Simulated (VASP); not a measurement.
# Zr (P6_3/mmc) in VASP: a series of runs, part 2 of 2

VASP 6.6.1. The steps go on from the part before.

## Step 3: Single point, r2SCAN, collinear spin

POSCAR reads:

```
Zr
1.0
    3.2320000000      0.0000000000      0.0000000000
   -1.6160000000      2.7989941050      0.0000000000
    0.0000000000      0.0000000000      5.1470000000
Zr
2
Direct
    0.3333333333      0.6666666667      0.2500000000
    0.6666666667      0.3333333333      0.7500000000
```

INCAR.step1 reads:

```
SYSTEM = Zr
ALGO     = Normal         ! electronic algorithm
EDIFF    = 1E-5           ! SCF threshold, eV
ENCUT    = 550            ! plane-wave cutoff, eV
GGA      = PE             ! functional
GGA_COMPAT= .False.      
ISMEAR   = -1             ! smearing method
ISPIN    = 2              ! spin polarisation
LASPH    = .True.         ! aspherical terms in the spheres
LCHARG   = .False.        ! write CHGCAR
LMAXMIX  = 4              ! l up to which the mixer works
LREAL    = .False.        ! projectors in reciprocal space
LWAVE    = .True.         ! write WAVECAR
MAGMOM   = 0.4 0.4        ! initial moments
NBANDS   = 23             ! bands
NELM     = 200            ! most SCF steps
NUPDOWN  = 0.8            ! fixed moment
PREC     = Accurate       ! precision mode
SIGMA    = 0.03           ! smearing width, eV
```

INCAR.step2 reads:

```
SYSTEM = Zr
ALGO     = Normal         ! electronic algorithm
EDIFF    = 1E-6           ! SCF threshold, eV
ENCUT    = 550            ! plane-wave cutoff, eV
GGA_COMPAT= .False.      
ISIF     = 2              ! what is computed and relaxed
ISMEAR   = -1             ! smearing method
ISPIN    = 2              ! spin polarisation
ISTART   = 1            
LASPH    = .True.         ! aspherical terms in the spheres
LCHARG   = .False.        ! write CHGCAR
LMAXMIX  = 4              ! l up to which the mixer works
LMIXTAU  = .True.       
LORBIT   = 11             ! projections on sites
LREAL    = .False.        ! projectors in reciprocal space
LWAVE    = .False.        ! write WAVECAR
MAGMOM   = 0.4 0.4        ! initial moments
METAGGA  = R2SCAN         ! meta-GGA
NBANDS   = 23             ! bands
NELM     = 200            ! most SCF steps
NUPDOWN  = 0.8            ! fixed moment
PREC     = Accurate       ! precision mode
SIGMA    = 0.03           ! smearing width, eV
```

KPOINTS reads:

```
k-points
0
Gamma
  12 12 7
  0 0 0
```

Potentials or basis: VASP PAW PBE potentials, release 64 (Zr_sv).

Started as:

```console
cat potpaw_PBE.64/Zr_sv/POTCAR > POTCAR
cp INCAR.step1 INCAR
mpirun -np 1 vasp_std > vasp.out
cp INCAR.step2 INCAR
mpirun -np 1 vasp_std > vasp.out
```

It took 18 min on 1 thread of Oxide Virtual Turin-like, shared host; peak memory 0.25 GiB.

The run converged. Its results:

```yaml
Free_energy: -45.3747 eV
Pressure: 1.3 GPa
Net_moment: 0.80 μB per cell
Site_moments: Zr +0.23 μB
Valence_electrons_inside_the_program's_atomic_spheres: Zr 9.78
```

Stress tensor (GPa, compression positive):
```
0.83 0.00 0.00
0.00 0.83 0.00
0.00 0.00 2.21
```

Caveat: the PAW data sets were made with another functional, which shifts forces and pressure a little; the total moment is fixed, so each spin has its own Fermi level and the state may be an excited one.

## Step 4: Single point, r2SCAN, collinear spin

POSCAR is that of step 3.

INCAR.step1 reads:

```
PREC = Accurate
ENCUT = 550
ISMEAR = -1
SIGMA = 0.03
LREAL = False
LASPH = True
NELM = 200
ISPIN = 2
MAGMOM = 0.4 0.4
NUPDOWN = 0.8
LMAXMIX = 4
NBANDS = 23
GGA = PE
ALGO = Normal
EDIFF = 1E-5
LWAVE = True
LCHARG = False
GGA_COMPAT = False
```

INCAR.step2 reads:

```
PREC = Accurate
ENCUT = 550
EDIFF = 1E-6
ISMEAR = -1
SIGMA = 0.03
LREAL = False
LASPH = True
NELM = 200
ALGO = Normal
ISIF = 2
LWAVE = False
LCHARG = False
ISPIN = 2
MAGMOM = 0.4 0.4
LORBIT = 11
NUPDOWN = 0.8
LMAXMIX = 4
METAGGA = R2SCAN
LMIXTAU = True
NBANDS = 23
ISTART = 1
GGA_COMPAT = False
```

KPOINTS reads:

```
Automatic mesh
0
Gamma
  12 12 7
```

Potentials or basis: VASP PAW PBE potentials, release 64 (Zr_sv).

Started as:

```console
cat potpaw_PBE.64/Zr_sv/POTCAR > POTCAR
cp INCAR.step1 INCAR
mpirun -np 1 vasp_std > vasp.out
cp INCAR.step2 INCAR
mpirun -np 1 vasp_std > vasp.out
```

OUTCAR:

```text
PREC = Accurate
   ENCUT = 550
   EDIFF = 1E-6
   ISMEAR = -1
   LREAL = False
   LASPH = True
   NELM = 200
   ISIF = 2
   ISPIN = 2
   LORBIT = 11
   NUPDOWN = 0.8
   METAGGA = R2SCAN
   ISTART = 1

 ion  position               nearest neighbor table
   1  0.333  0.667  0.250-   2 3.18   2 3.18   2 3.18   2 3.18   2 3.18   2 3.18
   2  0.667  0.333  0.750-   1 3.18   1 3.18   1 3.18   1 3.18   1 3.18   1 3.18

  LATTYP: Found a hexagonal cell.
 ALAT       =     3.2320000000
 C/A-ratio  =     1.5925123762

  Lattice vectors:

 A1 = (   3.2320000000,   0.0000000000,   0.0000000000)
 A2 = (  -1.6160000000,   2.7989941050,   0.0000000000)
 A3 = (   0.0000000000,   0.0000000000,   5.1470000000)

Analysis of symmetry for initial positions (statically):
=====================================================================
 Subroutine PRICEL returns:
 Original cell was already a primitive cell.

[... 827 lines left out ...]
      3     -19.2242      1.00000
      4     -18.3484      1.00000
      5     -18.3484      1.00000
      6     -18.2051      1.00000
[... 613 lines left out ...]
     22      20.4008      0.00000
     23      21.3240      0.00000

 [... further k-points ...]

------------------------ aborting loop because EDIFF is reached ----------------------------------------

  FORCE on cell =-STRESS in cart. coord.  units (eV):
  Direction    XX          YY          ZZ          XY          YZ          ZX
  --------------------------------------------------------------------------------------
  -------------------------------------------------------------------------------------
  Total        0.2402368      0.2402368      0.6408937      0.0000000      0.0000000      0.0000000
  in kB        8.2665193      8.2665193     22.0530706      0.0000000      0.0000000      0.0000000
  external PRESSURE =      12.8620364 kB  Pullay stress =       0.0000000 kB

 VOLUME and BASIS-vectors are now :
 -----------------------------------------------------------------------------
  energy-cutoff  :      550.00
  volume of cell :       46.56
      direct lattice vectors                 reciprocal lattice vectors
     3.232000000  0.000000000  0.000000000     0.309405941  0.178635603  0.000000000
    -1.616000000  2.798994105  0.000000000     0.000000000  0.357271206  0.000000000
     0.000000000  0.000000000  5.147000000     0.000000000  0.000000000  0.194287935

 POSITION                                       TOTAL-FORCE (eV/Angst)
 -----------------------------------------------------------------------------------
     -0.00000      1.86600      1.28675         0.000000     -0.000000      0.000000
      1.61600      0.93300      3.86025        -0.000000      0.000000      0.000000
 -----------------------------------------------------------------------------------
    total drift:                               -0.000000      0.000000     -0.000000

  FREE ENERGIE OF THE ION-ELECTRON SYSTEM (eV)
  ---------------------------------------------------
  free  energy   TOTEN  =       -45.3746681951 eV

  energy  without entropy=      -45.3659578751  energy(sigma->0) =      -45.37031304

 total charge

# of ion       s       p       d       tot
------------------------------------------
    1        2.226   5.967   1.590   9.783
    2        2.226   5.967   1.590   9.783
--------------------------------------------------
tot          4.453  11.934   3.180  19.566

 magnetization (x)

# of ion       s       p       d       tot
------------------------------------------
    1        0.004   0.016   0.208   0.228
    2        0.004   0.016   0.208   0.228
--------------------------------------------------
tot          0.008   0.032   0.416   0.456
```

Wall time 16 min (1 thread of Oxide Virtual Turin-like, shared host); peak memory 0.26 GiB.

Results:

- Free energy: -45.3747 eV
- Pressure: 1.3 GPa
- Net moment: 0.80 μB per cell
- Site moments: Zr +0.23 μB
- Valence electrons inside the program's atomic spheres: Zr 9.78

Caveat: the PAW data sets were made with another functional, which shifts forces and pressure a little; the total moment is fixed, so each spin has its own Fermi level and the state may be an excited one.
